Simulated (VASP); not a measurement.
# Cr2O (antifluorite type) (Fm-3m) in VASP: a series of runs

Runs on Cr2O (antifluorite type). Level: PBE. Tasks: single point.

All numbers are computed with VASP 6.6.1; they aren't measurements. Logs are shortened: lines on timing, memory, paths and dates and some standing lists are left out, and cuts for length are marked.

### Step 1. The cell of the first run

The structure is cubic, space group Fm-3m (No. 225). Conventional cell: a = 4.956 Å, b = 4.956 Å, c = 4.956 Å, α = 90.00°, β = 90.00°, γ = 90.00°. Within 2.8 Å of Cr (site symmetry -43m) lie 4 O at 2.15 Å and 6 Cr at 2.48 Å. Within 2.8 Å of O (site symmetry m-3m) lie 8 Cr at 2.15 Å.

### Step 2. Single point, PBE

INCAR

```
SYSTEM = Cr2O
ALGO = Normal ; EDIFF = 1E-6
ENCUT = 600 ; GGA = PE
GGA_COMPAT = .False. ; ISIF = 2
ISMEAR = -1 ; LASPH = .True.
LCHARG = .True. ; LELF = .True.
LREAL = .False. ; LVHAR = .True.
LWAVE = .False. ; NBANDS = 22
NELM = 120 ; PREC = Accurate
SIGMA = 0.06122561905347299
```

KPOINTS

```
k-points
0
Gamma
  13 13 13
  0 0 0
```

POSCAR

```
Cr2O
1.0
    0.0000000000      2.4782370334      2.4782370334
    2.4782370334      0.0000000000      2.4782370334
    2.4782370334      2.4782370334      0.0000000000
Cr O
2 1
Direct
    0.2500000000      0.2500000000      0.2500000000
    0.7500000000      0.7500000000      0.7500000000
    0.0000000000      0.0000000000      0.0000000000
```

Potentials or basis: VASP PAW PBE potentials, release 64 (Cr_pv, O).

Launch:

```bash
cat potpaw_PBE.64/Cr_pv/POTCAR potpaw_PBE.64/O/POTCAR > POTCAR
mpirun -np 1 vasp_std > vasp.out
```

OUTCAR:

```text
SYSTEM = Cr2O
   EDIFF = 1E-6
   ENCUT = 600
   GGA = PE
   ISIF = 2
   ISMEAR = -1
   LASPH = .True.
   LREAL = .False.
   NELM = 120
   PREC = Accurate

 ion  position               nearest neighbor table
   1  0.250  0.250  0.250-   3 2.15   3 2.15   3 2.15   3 2.15   2 2.48   2 2.48   2 2.48   2 2.48
                             2 2.48   2 2.48
   2  0.750  0.750  0.750-   3 2.15   3 2.15   3 2.15   3 2.15   1 2.48   1 2.48   1 2.48   1 2.48
                             1 2.48   1 2.48
   3  0.000  0.000  0.000-   2 2.15   2 2.15   2 2.15   1 2.15   2 2.15   1 2.15   1 2.15   1 2.15

  LATTYP: Found a face centered cubic cell.
 ALAT       =     4.9564740668

  Lattice vectors:

 A1 = (   0.0000000000,   2.4782370334,   2.4782370334)
 A2 = (   2.4782370334,   0.0000000000,   2.4782370334)
 A3 = (   2.4782370334,   2.4782370334,   0.0000000000)

Analysis of symmetry for initial positions (statically):
=====================================================================
 Subroutine PRICEL returns:
 Original cell was already a primitive cell.

 Routine SETGRP: Setting up the symmetry group for a
 face centered cubic supercell.

 Subroutine GETGRP returns: Found 48 space group operations
 (whereof 48 operations were pure point group operations)
 out of a pool of 48 trial point group operations.

The static configuration has the point symmetry O_h .

Analysis of symmetry for dynamics (positions and initial velocities):
=====================================================================
 Subroutine PRICEL returns:
 Original cell was already a primitive cell.

 Routine SETGRP: Setting up the symmetry group for a
 face centered cubic supercell.

 Subroutine GETGRP returns: Found 48 space group operations
 (whereof 48 operations were pure point group operations)
 out of a pool of 48 trial point group operations.

The dynamic configuration has the point symmetry O_h .

 Subroutine INISYM returns: Found 48 space group operations
 (whereof 48 operations are pure point group operations),
 and found     1 'primitive' translations

----------------------------------------------------------------------------------------

                                     Primitive cell

  volume of cell :      30.4410

  direct lattice vectors                    reciprocal lattice vectors
     0.000000000  2.478237033  2.478237033    -0.201756326  0.201756326  0.201756326
     2.478237033  0.000000000  2.478237033     0.201756326 -0.201756326  0.201756326
     2.478237033  2.478237033  0.000000000     0.201756326  0.201756326 -0.201756326

  length of vectors
     3.504756423  3.504756423  3.504756423     0.349452208  0.349452208  0.349452208

  position of ions in fractional coordinates (direct lattice)
     0.250000000  0.250000000  0.250000000
     0.750000000  0.750000000  0.750000000
     0.000000000  0.000000000  0.000000000

  ion indices of the primitive-cell ions
   primitive index   ion index
                 1           1
                 2           2
                 3           3

----------------------------------------------------------------------------------------

 KPOINTS: k-points

Automatic generation of k-mesh.
 Grid dimensions read from file:
 generate k-points for:   13   13   13

 Generating k-lattice:

  Cartesian coordinates                     Fractional coordinates (reciprocal lattice)
    -0.015519717  0.015519717  0.015519717     0.076923077  0.000000000  0.000000000
     0.015519717 -0.015519717  0.015519717     0.000000000  0.076923077  0.000000000
     0.015519717  0.015519717 -0.015519717     0.000000000  0.000000000  0.076923077

  Length of vectors
     0.026880939  0.026880939  0.026880939

  Shift w.r.t. Gamma in fractional coordinates (k-lattice)
     0.000000000  0.000000000  0.000000000

 Subroutine IBZKPT returns following result:
 ===========================================

 Found     84 irreducible k-points:

 Following reciprocal coordinates:
            Coordinates               Weight
  0.000000  0.000000  0.000000      1.000000
  0.076923  0.000000  0.000000      8.000000
  0.153846  0.000000  0.000000      8.000000
  0.230769  0.000000  0.000000      8.000000
  0.307692  0.000000  0.000000      8.000000
  0.384615  0.000000  0.000000      8.000000
[... 16 lines left out ...]
  0.384615  0.153846  0.000000     24.000000
  0.461538  0.153846  0.000000     24.000000
 [... further k-points ...]
   k-points           NKPTS =     84   k-points in BZ     NKDIM =     84   number of bands    NBANDS=     22
   number of dos      NEDOS =    301   number of ions     NIONS =      3
   total plane-waves  NPLWV =  21952
   dimension x,y,z NGX =    28 NGY =   28 NGZ =   28
   dimension x,y,z NGXF=    56 NGYF=   56 NGZF=   56
   ions per type =               2   1
   NGX,Y,Z   is equivalent  to a cutoff of  13.28, 13.28, 13.28 a.u.
   NGXF,Y,Z  is equivalent  to a cutoff of  26.56, 26.56, 26.56 a.u.
 SYSTEM =  Cr2O
   PREC   = accura    normal or accurate (medium, high low for compatibility)
   ISTART =      0    job   : 0-new  1-cont  2-samecut
   ICHARG =      2    charge: 1-file 2-atom 10-const
   ISPIN  =      1    spin polarized calculation?
   LNONCOLLINEAR =      F non collinear calculations
   LSORBIT =      F    spin-orbit coupling
   LASPH  =      T    aspherical Exc in radial PAW
   ENCUT  =  600.0 eV  44.10 Ry    6.64 a.u.   7.00  7.00  7.00*2*pi/ulx,y,z
   NELM   =    120;   NELMIN=  2; NELMDL= -5     # of ELM steps
   EDIFF  = 0.1E-05   stopping-criterion for ELM
   LREAL  =      F    real-space projection
   EDIFFG = 0.1E-04   stopping-criterion for IOM
   NSW    =      0    number of steps for IOM
   IBRION =     -1    ionic relax: 0-MD 1-quasi-New 2-CG
   NFREE  =      0    steps in history (QN), initial steepest desc. (CG)
   ISIF   =      2    stress and relaxation
   ISYM   =      2    0-nonsym 1-usesym 2-fastsym
   POTIM  = 0.5000    time-step for ionic-motion
   TEBEG  =    0.0;   TEEND  =   0.0 temperature during run
   PSTRESS=    0.0 pullay stress
   NELECT =      30.0000    total number of electrons
   NUPDOWN=      -1.0000    fix difference up-down
   EMIN   =  10.00;   EMAX   =-10.00  energy-range for DOS
   EFERMI =   0.00;   METHOD = LEGACY
   ISMEAR =    -1;   SIGMA  =   0.06  broadening in eV -4-tet -1-fermi 0-gaus
   EFERMI_NEDOS =   21; number of points for ismear=-14 and -15
   IALGO  =     38    algorithm
   IMIX   =      4    mixing-type and parameters
     AMIX     =   0.40;   BMIX     =  1.00
     AMIX_MAG =   1.60;   BMIX_MAG =  1.00
  volume/ion in A,a.u.               =      10.15        68.48
  Fermi-wavevector in a.u.,A,eV,Ry     =   1.629155  3.078657 36.111849  2.654146
  Thomas-Fermi vector in A             =   2.721668
   LORBIT       =      0    0 simple, 1 ext, 2 COOP (PROOUT), +10 PAW based schemes
   GGA     = PE    functional components
   LHFCALC =     F    Hartree Fock is set to
   AEXX    =    0.0000 exact exchange contribution
   IVDW    =     0    specifies the selected vdW correction
   LEPSILON=     F    determine dielectric tensor
   LRPA    =     F    only Hartree local field effects (RPA)
 non-spin polarized calculation
  energy-cutoff  :      600.00
  volume of cell :       30.44
 maximum number of plane-waves:      1028
   NGX = 13   NGY = 13   NGZ = 13

 number of electron      29.9999992 magnetization

 Free energy of the ion-electron system (eV)
  ---------------------------------------------------
  ext. energy  EPLUGINS =         0.00000000
  ---------------------------------------------------
  free energy    TOTEN  =       -23.10709893 eV

  energy without entropy =      -23.04921561  energy(sigma->0) =      -23.07815727

 E-fermi :  10.7170     XC(G=0): -13.1942

 val. band max:       10.7088173192   @ k =  -0.3846   0.3846   0.0769
 cond. band min:      10.7269032984   @ k =   0.3077   0.2308   0.0769
 fundamental gap:      0.0180859792
 Fermi energy:        10.7169753716

 k-point     1 :       0.0000    0.0000    0.0000
  band No.  band energies     occupation
      1     -32.8228      2.00000
      2     -32.8228      2.00000
      3     -32.8228      2.00000
      4     -32.3525      2.00000
      5     -32.3525      2.00000
      6     -32.3525      2.00000
[... 14 lines left out ...]
     21      13.3269      0.00000
     22      18.1595      0.00000

 k-point     2 :       0.0769    0.0000    0.0000
  band No.  band energies     occupation
      1     -32.8183      2.00000
      2     -32.8166      2.00000
      3     -32.8166      2.00000
      4     -32.3626      2.00000
      5     -32.3600      2.00000
      6     -32.3600      2.00000
[... 14 lines left out ...]
     21      13.1687      0.00000
     22      18.1597      0.00000

 k-point     3 :       0.1538    0.0000    0.0000
  band No.  band energies     occupation
      1     -32.8049      2.00000
      2     -32.7982      2.00000
      3     -32.7982      2.00000
      4     -32.3915      2.00000
      5     -32.3818      2.00000
      6     -32.3818      2.00000
[... 14 lines left out ...]
     21      12.7524      0.00000
     22      18.1569      0.00000

 k-point     4 :       0.2308    0.0000    0.0000
  band No.  band energies     occupation
      1     -32.7826      2.00000
      2     -32.7685      2.00000
      3     -32.7685      2.00000
      4     -32.4357      2.00000
      5     -32.4164      2.00000
      6     -32.4164      2.00000
[... 14 lines left out ...]
     21      12.4254      0.00000
     22      17.8234      0.00000

 k-point     5 :       0.3077    0.0000    0.0000
  band No.  band energies     occupation
      1     -32.7513      2.00000
      2     -32.7286      2.00000
      3     -32.7286      2.00000
      4     -32.4898      2.00000
      5     -32.4615      2.00000
      6     -32.4615      2.00000
[... 417 lines left out ...]
 k-point    22 :       0.3077    0.1538    0.0000
  band No.  band energies     occupation
      1     -32.8381      2.00000
      2     -32.8327      2.00000
      3     -32.6449      2.00000
      4     -32.5775      2.00000
      5     -32.3632      2.00000
      6     -32.3578      2.00000
[... 14 lines left out ...]
     21      12.9125      0.00000
     22      18.1073      0.00000

 k-point    23 :       0.3846    0.1538    0.0000
  band No.  band energies     occupation
      1     -32.8185      2.00000
      2     -32.8066      2.00000
      3     -32.7130      2.00000
      4     -32.5162      2.00000
      5     -32.3987      2.00000
      6     -32.3883      2.00000
[... 14 lines left out ...]
     21      12.7305      0.00000
     22      17.1011      0.00000

 k-point    24 :       0.4615    0.1538    0.0000
  band No.  band energies     occupation
      1     -32.7912      2.00000
      2     -32.7683      2.00000
      3     -32.7678      2.00000
      4     -32.4592      2.00000
      5     -32.4449      2.00000
      6     -32.4303      2.00000
[... 14 lines left out ...]
     21      13.1177      0.00000
     22      16.1455      0.00000

 [... further k-points ...]

------------------------ aborting loop because EDIFF is reached ----------------------------------------

  FORCE on cell =-STRESS in cart. coord.  units (eV):
  Direction    XX          YY          ZZ          XY          YZ          ZX
  --------------------------------------------------------------------------------------
  -------------------------------------------------------------------------------------
  Total        0.0140114      0.0140114      0.0140114      0.0000000      0.0000000      0.0000000
  in kB        0.7374535      0.7374535      0.7374535      0.0000000      0.0000000      0.0000000
  external PRESSURE =       0.7374535 kB  Pullay stress =       0.0000000 kB

 VOLUME and BASIS-vectors are now :
 -----------------------------------------------------------------------------
  energy-cutoff  :      600.00
  volume of cell :       30.44
      direct lattice vectors                 reciprocal lattice vectors
     0.000000000  2.478237033  2.478237033    -0.201756326  0.201756326  0.201756326
     2.478237033  0.000000000  2.478237033     0.201756326 -0.201756326  0.201756326
     2.478237033  2.478237033  0.000000000     0.201756326  0.201756326 -0.201756326

 POSITION                                       TOTAL-FORCE (eV/Angst)
 -----------------------------------------------------------------------------------
      1.23912      1.23912      1.23912        -0.000000     -0.000000     -0.000000
      3.71736      3.71736      3.71736         0.000000      0.000000      0.000000
      0.00000      0.00000      0.00000         0.000000      0.000000      0.000000
 -----------------------------------------------------------------------------------
    total drift:                                0.000000      0.000000      0.000000

  FREE ENERGIE OF THE ION-ELECTRON SYSTEM (eV)
  ---------------------------------------------------
  free  energy   TOTEN  =       -23.1070989330 eV

  energy  without entropy=      -23.0492156102  energy(sigma->0) =      -23.07815727
```

Wall time 43 s (1 thread of AMD EPYC 9R45 (Zen 5), shared host); peak memory 0.17 GiB.

What came out:

- Free energy: -23.1071 eV
- Pressure: 0.1 GPa
- Band gap on the k mesh: zero (bands 15 and 16 overlap by 1.03 eV)

Levels at points of the mesh, in eV from the Fermi level:
```
           k point  band 13  band 14  band 15  band 16  band 17  band 18
(0.00, 0.00, 0.00)    -3.33     0.71     0.71     0.71     1.39     1.39
```

Caveat: the run has no spin polarisation. Spin polarisation is off, so any magnetic state and its effect on volume and gap are missing.

### Step 3. Single point, PBE

This run uses another cell than the first one, of 10.35 Å³/atom.

INCAR

```
ALGO = Normal
EDIFF = 1E-6
ENCUT = 600
GGA = PE
GGA_COMPAT = F
ISIF = 2
ISMEAR = -1
LASPH = T
LCHARG = F
LREAL = F
LWAVE = F
NBANDS = 22
NELM = 120
PREC = Accurate
SIGMA = 0.06122561905347299
```

KPOINTS

```
k-points
0
Gamma
  13 13 13
```

POSCAR

```
Cr2O
1.0
    0.0000000000      2.4946496774      2.4946496774
    2.4946496774      0.0000000000      2.4946496774
    2.4946496774      2.4946496774      0.0000000000
Cr O
2 1
Direct
    0.2500000000      0.2500000000      0.2500000000
    0.7500000000      0.7500000000      0.7500000000
    0.0000000000      0.0000000000      0.0000000000
```

Potentials or basis: VASP PAW PBE potentials, release 64 (Cr_pv, O).

Launch:

```bash
cat potpaw_PBE.64/Cr_pv/POTCAR potpaw_PBE.64/O/POTCAR > POTCAR
mpirun -np 1 vasp_std > vasp.out
```

It took 42 s on 1 thread of AMD EPYC 9R45 (Zen 5), shared host; peak memory 0.17 GiB.

The run converged. Its results:

```yaml
Free_energy: -23.1011 eV
Pressure: -3.9 GPa
Band_gap_on_the_k_mesh: zero (bands 15 and 16 overlap by 0.99 eV)
```

Levels at points of the mesh, in eV from the Fermi level:
| k point | band 13 | band 14 | band 15 | band 16 | band 17 | band 18 |
| --- | --- | --- | --- | --- | --- | --- |
| (0.00, 0.00, 0.00) | -3.30 | 0.69 | 0.69 | 0.69 | 1.35 | 1.35 |

Caveat: the cell stands under tension; the run has no spin polarisation. Spin polarisation is off, so any magnetic state and its effect on volume and gap are missing.
